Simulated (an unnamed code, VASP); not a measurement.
**KI in VASP and in the unnamed code**

```
I K
1.0
     0.00000    3.53277    3.53277
     3.53277    0.00000    3.53277
     3.53277    3.53277    0.00000
I K
1 1
Direct
  0.50000 0.50000 0.50000
  0.00000 0.00000 0.00000
```

Alike in both runs: task relaxation of cell and atoms; functional LDA; k mesh 7 × 7 × 7; occupations fermi-dirac, width 0.05 eV; no spin polarisation.

|  | VASP | unnamed code |
| --- | --- | --- |
| version | VASP 6.6.1 | unnamed code |
| potentials or method | VASP PAW LDA potentials, release 64 (I, K_sv), cutoff 600 eV | all-electron LAPW, scalar-relativistic |

```csv
,VASP,unnamed code,unnamed code less VASP
relaxed volume (Å³/atom),39.94,39.71,-0.238
relaxed length of the cell vector where the two differ most in proportion (Å),4.834,4.825,-0.0096
```

LDA's correlation is that of Perdew and Zunger in VASP and of Perdew and Wang (1992) in the unnamed code. The unnamed code ran all-electron here, and VASP with PAW potentials.

Spin-orbit coupling is off throughout.

Cost of the runs:

|  | VASP | unnamed code |
| --- | --- | --- |
| wall time | not given | 8 s |
| run on | 1 core | 1 thread |
| processor | Intel Xeon Platinum 8559C (Emerald Rapids) | Arm Neoverse V2 |
| launch command | `mpirun -np 1 vasp_std > vasp.out` | `dft run input.yaml --threads 1 --pin off --max-ram 3072MiB --backend cpu --events-out ev --progress --plain --runs-dir out` |

Each run was timed once on a host shared with other jobs, which can slow it. The unnamed code's time covers its whole relaxation, of 5 steps. The unnamed code was a development build. These times show the scale of the cost.
